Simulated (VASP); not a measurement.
# GaSi16 (a cell with a defect) in VASP: single point with PBEsol

Aim: the single point of GaSi16 (a cell with a defect) with PBEsol.

Program: VASP 6.6.1. These are calculated values, not measurements. Logs are shortened: lines on timing, memory, paths and dates and some standing lists are left out, and cuts for length are marked.

**1. The cell of the first run**

The cell holds a defect, 17 atoms: a = 7.679 Å, b = 7.679 Å, c = 7.679 Å, α = 60.00°, β = 60.00°, γ = 60.00°.

**2. Single point, PBEsol, collinear spin**

The input, INCAR:

```
SYSTEM = GaSi16
PREC = Accurate
ENCUT = 520
EDIFF = 1E-6
ISMEAR = 0
SIGMA = 0.05
LREAL = Auto
LASPH = .True.
NELM = 150
ALGO = Normal
ISIF = 2
LWAVE = .False.
LCHARG = .False.
ISPIN = 2
MAGMOM = 0 0 0 0 0 0 0 0 0 0 0 0 0 0 0 0 1
LORBIT = 11
GGA = PS
NBANDS = 56
```

The input, KPOINTS:

```
Automatic mesh
0
Gamma
  2 2 2
  0 0 0
```

The input, POSCAR:

```
GaSi16
1.0
    0.0000000000      5.4300000000      5.4300000000
    5.4300000000      0.0000000000      5.4300000000
    5.4300000000      5.4300000000      0.0000000000
Si Ga
16 1
Direct
    0.0000055563     -0.0000051146     -0.0000087872
    0.1236713825      0.1236737265      0.1236743943
    0.0025903338      0.0026297676      0.4973788060
    0.1236830309      0.1236850791      0.6289493678
    0.0025850654      0.4973795537      0.0026385532
    0.1236805409      0.6289561501      0.1236832697
    0.0026080068      0.4973994227      0.4973944364
    0.1382003980      0.6205998247      0.6205993320
    0.4973808138      0.0026103690      0.0026244235
    0.6289755338      0.1236754945      0.1236761944
    0.4974008253      0.0026332118      0.4973820531
    0.6205592189      0.1383237634      0.6205577508
    0.4973963641      0.4973825241      0.0026422469
    0.6205444379      0.6205434038      0.1383674493
    0.4999399869      0.5000539739      0.5000943830
    0.6206105318      0.6206099270      0.6206097759
    0.7499228129      0.7500693029      0.7501212708
```

Potentials or basis: VASP PAW PBE potentials, release 64 (Si, Ga_d).

Command:

```console
$ cat potpaw_PBE.64/Si/POTCAR potpaw_PBE.64/Ga_d/POTCAR > POTCAR
$ mpirun -np 1 vasp_std > vasp.out
```

OUTCAR:

```text
SYSTEM = GaSi16
   PREC = Accurate
   ENCUT = 520
   EDIFF = 1E-6
   ISMEAR = 0
   LREAL = Auto
   LASPH = .True.
   NELM = 150
   ISIF = 2
   ISPIN = 2
   LORBIT = 11
   GGA = PS

 ion  position               nearest neighbor table
   1  0.000  1.000  1.000-   2 2.33  10 2.33   6 2.33   4 2.33
   2  0.124  0.124  0.124-   1 2.33   3 2.34   5 2.34   9 2.34
   3  0.003  0.003  0.497-   2 2.34   4 2.34   8 2.40  12 2.40  17 2.74
   4  0.124  0.124  0.629-   1 2.33   7 2.34  11 2.34   3 2.34
   5  0.003  0.497  0.003-   2 2.34   6 2.34   8 2.40  14 2.40  17 2.74
   6  0.124  0.629  0.124-   1 2.33   7 2.34  13 2.34   5 2.34
   7  0.003  0.497  0.497-   6 2.34   4 2.34  16 2.40   8 2.40  17 2.74
   8  0.138  0.621  0.621-  15 2.27   7 2.40   3 2.40   5 2.40  17 2.43
   9  0.497  0.003  0.003-   2 2.34  10 2.34  12 2.40  14 2.40  17 2.74
  10  0.629  0.124  0.124-   1 2.33  11 2.34  13 2.34   9 2.34
  11  0.497  0.003  0.497-  10 2.34   4 2.34  16 2.40  12 2.40  17 2.74
  12  0.621  0.138  0.621-  15 2.27  11 2.40   3 2.40   9 2.40  17 2.43
  13  0.497  0.497  0.003-  10 2.34   6 2.34  16 2.40  14 2.40  17 2.74
  14  0.621  0.621  0.138-  15 2.27  13 2.40   5 2.40   9 2.40  17 2.43
  15  0.500  0.500  0.500-  14 2.27  12 2.27   8 2.27  16 2.27
  16  0.621  0.621  0.621-  15 2.27   7 2.40  11 2.40  13 2.40  17 2.43
  17  0.750  0.750  0.750-  14 2.43  12 2.43   8 2.43  16 2.43   9 2.74   5 2.74  13 2.74   3 2.74
                            11 2.74   7 2.74

  LATTYP: Found a face centered cubic cell.
 ALAT       =    10.8600000000

  Lattice vectors:

 A1 = (   0.0000000000,   5.4300000000,   5.4300000000)
 A2 = (   5.4300000000,   0.0000000000,   5.4300000000)
 A3 = (   5.4300000000,   5.4300000000,   0.0000000000)

Analysis of symmetry for initial positions (statically):
=====================================================================
 Subroutine PRICEL returns:
 Original cell was already a primitive cell.

 Routine SETGRP: Setting up the symmetry group for a
 face centered cubic supercell.

 Subroutine GETGRP returns: Found  1 space group operations
 (whereof  1 operations were pure point group operations)
 out of a pool of 48 trial point group operations.

The static configuration has the point symmetry C_1 .

Analysis of symmetry for dynamics (positions and initial velocities):
=====================================================================
 Subroutine PRICEL returns:
 Original cell was already a primitive cell.

 Routine SETGRP: Setting up the symmetry group for a
 face centered cubic supercell.

 Subroutine GETGRP returns: Found  1 space group operations
 (whereof  1 operations were pure point group operations)
 out of a pool of 48 trial point group operations.

The dynamic configuration has the point symmetry C_1 .

Analysis of structural, dynamic, and magnetic symmetry:
=====================================================================
 Subroutine PRICEL returns:
 Original cell was already a primitive cell.

 Routine SETGRP: Setting up the symmetry group for a
 face centered cubic supercell.

 Subroutine GETGRP returns: Found  1 space group operations
 (whereof  1 operations were pure point group operations)
 out of a pool of 48 trial point group operations.

The overall configuration has the point symmetry C_1 .

 Subroutine INISYM returns: Found  1 space group operations
 (whereof  1 operations are pure point group operations),
 and found     1 'primitive' translations

----------------------------------------------------------------------------------------

                                     Primitive cell

  volume of cell :     320.2060

  direct lattice vectors                    reciprocal lattice vectors
     0.000000000  5.430000000  5.430000000    -0.092081031  0.092081031  0.092081031
     5.430000000  0.000000000  5.430000000     0.092081031 -0.092081031  0.092081031
     5.430000000  5.430000000  0.000000000     0.092081031  0.092081031 -0.092081031

  length of vectors
     7.679179644  7.679179644  7.679179644     0.159489025  0.159489025  0.159489025

  position of ions in fractional coordinates (direct lattice)
     0.000005556  0.999994885  0.999991213
     0.123671382  0.123673727  0.123674394
[... 77 lines left out ...]
   ions per type =              16   1
   NGX,Y,Z   is equivalent  to a cutoff of  12.99, 12.99, 12.99 a.u.
   NGXF,Y,Z  is equivalent  to a cutoff of  25.98, 25.98, 25.98 a.u.
 SYSTEM =  GaSi16
   PREC   = accura    normal or accurate (medium, high low for compatibility)
   ISTART =      0    job   : 0-new  1-cont  2-samecut
   ICHARG =      2    charge: 1-file 2-atom 10-const
   ISPIN  =      2    spin polarized calculation?
   LNONCOLLINEAR =      F non collinear calculations
   LSORBIT =      F    spin-orbit coupling
   LASPH  =      T    aspherical Exc in radial PAW
   ENCUT  =  520.0 eV  38.22 Ry    6.18 a.u.  14.28 14.28 14.28*2*pi/ulx,y,z
   NELM   =    150;   NELMIN=  2; NELMDL= -5     # of ELM steps
   EDIFF  = 0.1E-05   stopping-criterion for ELM
   LREAL  =      T    real-space projection
   EDIFFG = 0.1E-04   stopping-criterion for IOM
   NSW    =      0    number of steps for IOM
   IBRION =     -1    ionic relax: 0-MD 1-quasi-New 2-CG
   NFREE  =      0    steps in history (QN), initial steepest desc. (CG)
   ISIF   =      2    stress and relaxation
   ISYM   =      2    0-nonsym 1-usesym 2-fastsym
   POTIM  = 0.5000    time-step for ionic-motion
   TEBEG  =    0.0;   TEEND  =   0.0 temperature during run
   PSTRESS=    0.0 pullay stress
   NELECT =      77.0000    total number of electrons
   NUPDOWN=      -1.0000    fix difference up-down
   EMIN   =  10.00;   EMAX   =-10.00  energy-range for DOS
   EFERMI =   0.00;   METHOD = LEGACY
   ISMEAR =     0;   SIGMA  =   0.05  broadening in eV -4-tet -1-fermi 0-gaus
   EFERMI_NEDOS =   21; number of points for ismear=-14 and -15
   IALGO  =     38    algorithm
   IMIX   =      4    mixing-type and parameters
     AMIX     =   0.40;   BMIX     =  1.00
     AMIX_MAG =   1.60;   BMIX_MAG =  1.00
  volume/ion in A,a.u.               =      18.84       127.11
  Fermi-wavevector in a.u.,A,eV,Ry     =   1.018033  1.923804 14.100962  1.036391
  Thomas-Fermi vector in A             =   2.151468
   LORBIT       =     11    0 simple, 1 ext, 2 COOP (PROOUT), +10 PAW based schemes
   GGA     = PS    functional components
   LHFCALC =     F    Hartree Fock is set to
   AEXX    =    0.0000 exact exchange contribution
   IVDW    =     0    specifies the selected vdW correction
   LEPSILON=     F    determine dielectric tensor
   LRPA    =     F    only Hartree local field effects (RPA)
 spin polarized calculation
 Gauss-broadening in eV      SIGMA  =   0.05
  energy-cutoff  :      520.00
  volume of cell :      320.21
 maximum number of plane-waves:      8646
 NGX is ok and might be reduce to    60

 number of electron      76.9999989 magnetization      -0.0028934

 number of electron      76.9999989 magnetization       0.0024998

 Free energy of the ion-electron system (eV)
  ---------------------------------------------------
  ext. energy  EPLUGINS =         0.00000000
  ---------------------------------------------------
  free energy    TOTEN  =       -91.70449453 eV

  energy without entropy =      -91.69744094  energy(sigma->0) =      -91.70096774

 E-fermi :   6.7285     XC(G=0):  -9.8654

 val. band max:        6.7281414438   @ k =   0.0000   0.0000   0.0000
 cond. band min:       6.7288340325   @ k =   0.0000   0.0000   0.0000
 fundamental gap:      0.0006925887
 Fermi energy:         6.7284868570

 spin component 1

 k-point     1 :       0.0000    0.0000    0.0000
  band No.  band energies     occupation
      1      -8.7382      1.00000
      2      -8.7382      1.00000
      3      -8.7382      1.00000
      4      -8.7182      1.00000
      5      -8.7182      1.00000
      6      -6.2426      1.00000
[... 413 lines left out ...]
     49      10.2089      0.00000
     50      10.3568      0.00000
 Fermi energy:         6.7284868570

 spin component 2

 k-point     1 :       0.0000    0.0000    0.0000
  band No.  band energies     occupation
      1      -8.7380      1.00000
      2      -8.7380      1.00000
      3      -8.7379      1.00000
      4      -8.7180      1.00000
      5      -8.7180      1.00000
      6      -6.2425      1.00000
[... 413 lines left out ...]
     49      10.2091      0.00000
     50      10.3574      0.00000
 [bands above 50 left out]

------------------------ aborting loop because EDIFF is reached ----------------------------------------

  FORCE on cell =-STRESS in cart. coord.  units (eV):
  Direction    XX          YY          ZZ          XY          YZ          ZX
  --------------------------------------------------------------------------------------
  -------------------------------------------------------------------------------------
  Total        8.5844933      8.5829670      8.5829614     -0.0000535     -0.0006025      0.0000232
  in kB       42.9532238     42.9455870     42.9455588     -0.0002677     -0.0030145      0.0001163
  external PRESSURE =      42.9481232 kB  Pullay stress =       0.0000000 kB

 VOLUME and BASIS-vectors are now :
 -----------------------------------------------------------------------------
  energy-cutoff  :      520.00
  volume of cell :      320.21
      direct lattice vectors                 reciprocal lattice vectors
     0.000000000  5.430000000  5.430000000    -0.092081031  0.092081031  0.092081031
     5.430000000  0.000000000  5.430000000     0.092081031 -0.092081031  0.092081031
     5.430000000  5.430000000  0.000000000     0.092081031  0.092081031 -0.092081031

 POSITION                                       TOTAL-FORCE (eV/Angst)
 -----------------------------------------------------------------------------------
     10.85992      5.42998      5.43000        -0.000676     -0.000178      0.000067
      1.34310      1.34309      1.34308         0.002696      0.002757      0.002850
      2.71505      2.71483      0.02835         0.000355      0.000877      0.005928
      4.08681      4.08679      1.34321        -0.002698     -0.002639      0.002643
      2.71510      0.02836      2.71481         0.000113      0.005884      0.000903
      4.08683      1.34319      4.08682        -0.002741      0.002593     -0.002599
[... 9 lines left out ...]
      6.73982      6.73983      6.73983         0.001468      0.000963      0.000849
      8.14603      8.14524      8.14496         0.000125     -0.000168      0.000023
 -----------------------------------------------------------------------------------
    total drift:                               -0.000157      0.000324     -0.000656

  FREE ENERGIE OF THE ION-ELECTRON SYSTEM (eV)
  ---------------------------------------------------
  free  energy   TOTEN  =       -91.7044945349 eV

  energy  without entropy=      -91.6974409387  energy(sigma->0) =      -91.70096774

 total charge

# of ion       s       p       d       tot
------------------------------------------
    1        0.737   0.967   0.000   1.704
    2        0.747   0.952   0.000   1.698
    3        0.746   0.927   0.000   1.673
    4        0.747   0.952   0.000   1.698
    5        0.746   0.927   0.000   1.673
    6        0.747   0.952   0.000   1.698
[... 9 lines left out ...]
   16        0.758   0.940   0.000   1.698
   17        1.084   0.725  10.060  11.869
--------------------------------------------------
tot         13.073  15.822  10.060  38.955

 magnetization (x)

# of ion       s       p       d       tot
------------------------------------------
    1       -0.000  -0.000   0.000  -0.000
    2       -0.000   0.000   0.000   0.000
    3        0.000  -0.000   0.000   0.000
    4       -0.000   0.000   0.000   0.000
    5        0.000  -0.000   0.000   0.000
    6       -0.000   0.000   0.000   0.000
[... 9 lines left out ...]
   16       -0.000   0.000   0.000   0.000
   17       -0.000  -0.000   0.000  -0.000
--------------------------------------------------
tot          0.000   0.000   0.000   0.000
```

Wall time 8.8 min (1 thread of Intel Xeon 8481C, shared host); peak memory 0.72 GiB.

Results:

```
Free energy                                           : -91.7045 eV
Pressure                                              : 4.3 GPa
Largest force                                         : 0.006 eV/Å
Net moment                                            : 0.00 μB per cell
Valence electrons inside the program's atomic spheres : Si 1.70, 1.67, 1.76 (each value once); Ga 11.87
```

Forces on the atoms (eV/Å):
```
Si  -0.001  0.000  0.000
Si   0.003  0.003  0.003
Si   0.000  0.001  0.006
Si  -0.003 -0.003  0.003
Si   0.000  0.006  0.001
Si  -0.003  0.003 -0.003
Si  -0.006  0.000  0.000
Si   0.002 -0.001 -0.001
Si   0.006  0.000  0.000
Si   0.003 -0.003 -0.003
Si   0.000 -0.006 -0.001
Si  -0.002  0.002 -0.002
Si   0.000 -0.001 -0.006
Si  -0.001 -0.002  0.002
Si   0.000  0.000  0.000
Si   0.001  0.001  0.001
Ga   0.000  0.000  0.000
```

Caveat: the k points lie up to 0.50 Å⁻¹ apart; the PAW data sets were made with another functional, which shifts forces and pressure a little.
